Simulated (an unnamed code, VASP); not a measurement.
## One calculation of Ru, two programs

```
Ru
1.0
     4.23980    0.00000    0.00000
    -2.11990    3.67177    0.00000
     0.00000    0.00000    2.62803
Ru
3
Direct
  0.00000 0.00000 0.00000
  0.33333 0.66667 0.50000
  0.66667 0.33333 0.50000
```

Alike in both runs: task relaxation of cell and atoms; functional PBEsol; k mesh 12 × 12 × 16; occupations gaussian, width 0.1 eV; no spin polarisation.

```csv
,VASP,unnamed code
version,VASP 6.6.1,unnamed code
potentials or method,"VASP PAW PBE potentials, release 64 (Ru_pv)","scalar-relativistic, plane waves, PAW"
plane-wave cutoff (eV),600,420
valence electrons in the cell,42,48
```

```csv
,VASP,unnamed code,unnamed code less VASP
"gap on the k mesh at the Fermi level, each at its own relaxed structure (eV)",none,none,-
relaxed volume (Å³/atom),13.64,13.64,+0.004
relaxed length of the cell vector where the two differ most in proportion (Å),2.651,2.652,+0.0011
```

VASP's potentials were made for PBE, not for PBEsol. A gap of «none» marks a metal or a gap that the smearing closes. VASP's potentials hold 42 valence electrons a cell and the unnamed code's 48, so a difference there can come from the potentials and not from the codes.

Run times:

- unnamed code: 40 s of wall time on 1 thread of an Intel Xeon Platinum 8259CL (Skylake/Cascade Lake), started by `dft run input.yaml --threads 1 --pin off --max-ram 2560MiB --backend cpu --events-out ev --progress --plain --runs-dir out`.

Each run was timed once on a host shared with other jobs, which can slow it. The unnamed code's time covers its whole relaxation, of 4 steps. The unnamed code was a development build. These times show the scale of the cost.
